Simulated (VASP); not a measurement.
Set up this calculation in VASP 6.6.1, as the native input.

- Task: single point
- Functional: PBE
- Potentials or basis: VASP PAW PBE potentials, release 64 (Ca_sv, F)
- Cutoff: 600 eV
- k mesh: 6 × 6 × 8
- Occupations: gaussian, width 0.05 eV
- Spin: no spin polarisation
- Dipole correction: no
- Further INCAR settings: ALGO = Normal; EDIFF = 1e-06; NBANDS = 19

The structure of CaF2 lies in POSCAR:

```
CaF2
1.0
    3.7470998579      0.0000000000      0.0000000000
    0.0000000000      3.7470998579      0.0000000000
    0.0000000000      0.0000000000      3.1554848275
Ca F
1 2
Direct
    0.0000000000      0.0000000000      0.5000000000
    0.0000000000      0.5000000000      0.0000000000
    0.5000000000      0.0000000000      0.0000000000
```

This cell differs from its parent crystal: strain +0.0450 x Voigt [0, 0, 1, 0, 0, 0].

The input as run:

INCAR

```
SYSTEM = CaF2
PREC     = Accurate       ! precision mode
ENCUT    = 600            ! plane-wave cutoff, eV
EDIFF    = 1E-6           ! SCF threshold, eV
ISMEAR   = 0              ! smearing method
SIGMA    = 0.05           ! smearing width, eV
LREAL    = .False.        ! projectors in reciprocal space
LASPH    = .True.         ! aspherical terms in the spheres
NELM     = 120            ! most SCF steps
ALGO     = Normal         ! electronic algorithm
ISIF     = 2              ! what is computed and relaxed
LWAVE    = .False.        ! write WAVECAR
LCHARG   = .True.         ! write CHGCAR
GGA      = PE             ! functional
LELF     = .True.         ! ELF
LVHAR    = .True.       
NBANDS   = 19             ! bands
GGA_COMPAT= .False.
```

KPOINTS

```
Automatic mesh
0
Gamma
  6 6 8
  0 0 0
```

Potentials or basis: VASP PAW PBE potentials, release 64 (Ca_sv, F).

Launch:

```sh
$ cat potpaw_PBE.64/Ca_sv/POTCAR potpaw_PBE.64/F/POTCAR > POTCAR
$ mpirun -np 1 vasp_std > vasp.out
```

It gave:

| Property | Result |
| --- | --- |
| Pressure | -3.2 GPa |
| Band gap on the k mesh | 4.97 eV, indirect (least direct gap 5.53 eV) |

Caveat: the cell differs from its parent crystal (strain +0.0450 x Voigt [0, 0, 1, 0, 0, 0]).

Wall time 66 s on 1 thread of AMD EPYC 7R13, on a shared host, peak memory 0.16 GiB.
